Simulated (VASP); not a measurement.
Input of a VASP 6.6.1 run:

File INCAR:

```
SYSTEM = WC
PREC = Accurate
ENCUT = 600
EDIFF = 1E-6
ISMEAR = -1
SIGMA = 0.1
LREAL = .FALSE.
LASPH = .TRUE.
NELM = 120
ALGO = Normal
ISIF = 2
LWAVE = .FALSE.
LCHARG = .FALSE.
GGA = PS
NBANDS = 16
GGA_COMPAT = .FALSE.
```

File KPOINTS:

```
regular mesh
0
G
  11 11 10
  0 0 0
```

The input POSCAR:

```
WC
1.0
    2.8771394068      0.0000000000      0.0000000000
   -1.4385697034      2.4916730090      0.0000000000
    0.0000000000      0.0000000000      2.8079455157
W C
1 1
Direct
    0.0000000000      0.0000000000      0.0000000000
    0.6666666667      0.3333333333      0.5000000000
```

Potentials or basis: VASP PAW PBE potentials, release 64 (W_sv, C).

Launch:

```bash
$ cat potpaw_PBE.64/W_sv/POTCAR potpaw_PBE.64/C/POTCAR > POTCAR
$ mpirun -np 1 vasp_std > vasp.out
```

**Question.** Predict the band gap on the k mesh.

**Answer.** Zero (bands 9 and 10 overlap by 1.30 eV).

**Question.** Estimate the pressure.

**Answer.** 10.7 GPa.

Stress tensor (GPa, compression positive):
```
10.38  0.00  0.00
 0.00 10.38  0.00
 0.00  0.00 11.38
```

Caveat: the cell stands under pressure; the PAW data sets were made with another functional, which shifts forces and pressure a little; spin-orbit coupling is left out, which moves the levels of the heavy elements.

The PBEsol single point behind this (2 atoms in its input) took 23 s of wall time on one MPI rank of Intel Xeon 8481C. The host was shared with other jobs.
